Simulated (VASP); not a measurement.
Input of a VASP 6.6.1 run:

File INCAR:

```
  ALGO = Normal
  EDIFF = 1E-6
  ENCUT = 500
  GGA = PE
  GGA_COMPAT = F
  ISIF = 2
  ISMEAR = 0
  LASPH = T
  LCHARG = F
  LMAXMIX = 6
  LREAL = F
  LWAVE = F
  NBANDS = 30
  NELM = 200
  PREC = Accurate
  SIGMA = 0.1
```

The input KPOINTS:

```
k-points
0
Gamma
  6 6 10
```

POSCAR

```
Er4Br
1.0
    3.9836150657     -5.2917048776      0.0000000000
    3.9836150657      5.2917048776      0.0000000000
    0.0000000000      0.0000000000      3.5437427818
Er Br
4 1
Direct
    0.7696315901      0.2303684099      0.5000000000
    0.2047409042      0.2047409042      0.0000000000
    0.7952590958      0.7952590958      0.0000000000
    0.2303684099      0.7696315901      0.5000000000
    0.5000000000      0.5000000000      0.5000000000
```

Potentials or basis: VASP PAW PBE potentials, release 64 (Er_3, Br), 4f in core.

Command:

```sh
$ cat potpaw_PBE.64/Er_3/POTCAR potpaw_PBE.64/Br/POTCAR > POTCAR
$ mpirun -np 1 vasp_std > vasp.out
```

(1) Estimate the band gap on the k mesh.

(2) Estimate the largest force.

(3) Predict the pressure.

Results:

(1) zero (an odd number of electrons rules out a gap without spin polarisation).

(2) 0.046 eV/Å.

(3) 0.3 GPa.

Caveat: spin-orbit coupling is left out, which moves the levels of the heavy elements; the 4f electrons are frozen in the core, so they carry no moment and show no levels; an odd number of electrons without spin polarisation forces a metal; a magnetic or distorted state may lie lower; the run has no spin polarisation.

Time and hardware: the PBE single point behind this (5 atoms in its input) took 2.8 min (wall time) on one MPI rank of Intel Xeon 6975P-C (Granite Rapids). The host was shared with other jobs.
